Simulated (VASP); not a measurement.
Zr, 2 atoms in the cell. Symmetry: Fd-3m, No. 227, cubic system. Conventional cell: a = 6.382 Å, b = 6.382 Å, c = 6.382 Å, α = 90.00°, β = 90.00°, γ = 90.00°. Within 3.6 Å of Zr (site symmetry -43m) lie 4 Zr at 2.76 Å. This isn't the form of Zr at room conditions, which is hcp.

| Item | Value |
| --- | --- |
| Program | VASP 6.6.1 |
| Task | single point |
| Functional | r2SCAN |
| Potentials or basis | VASP PAW PBE potentials, release 64 (Zr_sv) |
| Cutoff | 520 eV |
| k mesh | 9 × 9 × 9 |
| Occupations | fermi-dirac, width 0.05 eV |
| Spin | collinear spin |
| Starting moments | [1.431, 1.431] μB |
| Dipole correction | no |
| Further INCAR settings | ALGO = Normal; EDIFF = 1e-06; NBANDS = 23 |

Potentials or basis: VASP PAW PBE potentials, release 64 (Zr_sv).

Command:

```bash
$ cat potpaw_PBE.64/Zr_sv/POTCAR > POTCAR
$ cp INCAR.step1 INCAR
$ mpirun -np 1 vasp_std > vasp.out
$ cp INCAR.step2 INCAR
$ mpirun -np 1 vasp_std > vasp.out
```

Hardware: 1 thread of Intel(R) Xeon(R) Platinum 8488C (Sapphire Rapids) (shared host).

**Question.** Estimate the wall time of this run.

**Answer.** It took 8.7 min on 1 thread of Intel(R) Xeon(R) Platinum 8488C (Sapphire Rapids) (shared host), peak memory 0.29 GiB. Counts: k points 35.
